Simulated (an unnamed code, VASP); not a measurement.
**One calculation of TiO2, two programs**

```
CELL_PARAMETERS angstrom
4.54306 0.00000 0.00000
0.00000 4.54306 0.00000
0.00000 0.00000 2.95350
ATOMIC_POSITIONS crystal
Ti 0.00000 0.00000 0.00000
Ti 0.50000 0.50000 0.50000
O 0.30391 0.30391 0.00000
O 0.19609 0.80391 0.50000
O 0.69609 0.69609 0.00000
O 0.80391 0.19609 0.50000
```

Change from the starting cell: biaxial_xy strain -1.2%.

Alike in both runs: task single point; functional r2SCAN; k mesh 6 × 6 × 8; no spin polarisation.

```csv
,VASP,unnamed code
version,VASP 6.6.1,unnamed code
potentials or method,"VASP PAW PBE potentials, release 64 (Ti_sv, O)","plane waves, PAW"
plane-wave cutoff (eV),520,500
occupations,"gaussian, width 0.01 eV",fixed
valence electrons in the cell,48,48
```

```csv
,VASP,unnamed code,unnamed code less VASP
gap on the k mesh at the Fermi level (eV),2.25,2.24,-0.008
pressure (GPa),6.8,5.5,-1.35
"traceless stress, the component that is largest in VASP (GPa)",-0.89,-1.33,-0.437
rms of the force components (eV/Å),0.013,0.000,-0.0124
```

VASP's potentials were made for PBE, not for r2SCAN. Atom by atom the forces differ by 0.012 eV/Å (rms over components).

Time and hardware:

|  | VASP | unnamed code |
| --- | --- | --- |
| wall time | not given | 4.5 s |
| run on | 1 core | 4 threads |
| processor | Intel Xeon Platinum 8488C (Sapphire Rapids) | Arm Neoverse V1 |
| launch command | `mpirun -np 1 vasp_std > vasp.out` | `dft run input.yaml --threads 4 --pin off --max-ram 5529MiB --backend cpu --events-out ev --progress --plain --runs-dir out` |

Each run was timed once on a host shared with other jobs, which can slow it. A time includes anything else that the run computed. The unnamed code was a development build.
